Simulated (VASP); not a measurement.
Input of a VASP 6.6.1 run:

File INCAR:

```
SYSTEM = CrGe3
PREC = Accurate ; ENCUT = 500
EDIFF = 1E-6 ; ISMEAR = 0
SIGMA = 0.1 ; LREAL = .False.
LASPH = .True. ; NELM = 200
ALGO = Normal ; ISIF = 2
LWAVE = .False. ; LCHARG = .False.
ISPIN = 2 ; MAGMOM = 3.23 0 0 0
LORBIT = 11 ; LMAXMIX = 4
GGA = PE ; NBANDS = 39
GGA_COMPAT = .False.
```

The input KPOINTS:

```
Automatic mesh
0
Gamma
  12 12 12
  0 0 0
```

File POSCAR:

```
CrGe3
1.0
   -2.6568835329      2.6568835329      2.6568835329
    2.6568835329     -2.6568835329      2.6568835329
    2.6568835329      2.6568835329     -2.6568835329
Cr Ge
1 3
Direct
    0.0000000000      0.0000000000      0.0000000000
    0.5000000000      0.5000000000      0.0000000000
    0.5000000000      0.0000000000      0.5000000000
    0.0000000000      0.5000000000      0.5000000000
```

Potentials or basis: VASP PAW PBE potentials, release 64 (Cr_pv, Ge_d).

Command:

```sh
$ cat potpaw_PBE.64/Cr_pv/POTCAR potpaw_PBE.64/Ge_d/POTCAR > POTCAR
$ mpirun -np 1 vasp_std > vasp.out
```

Estimate the site moments.

Cr +3.04; Ge -0.04 μB.

Estimate the pressure.

-0.2 GPa.

Estimate the net moment.

3.11 μB per cell.

Run time: the PBE single point behind this (4 atoms in its input) needed 6.1 min on one MPI rank of Intel Xeon 8259CL. The host was shared with other jobs.
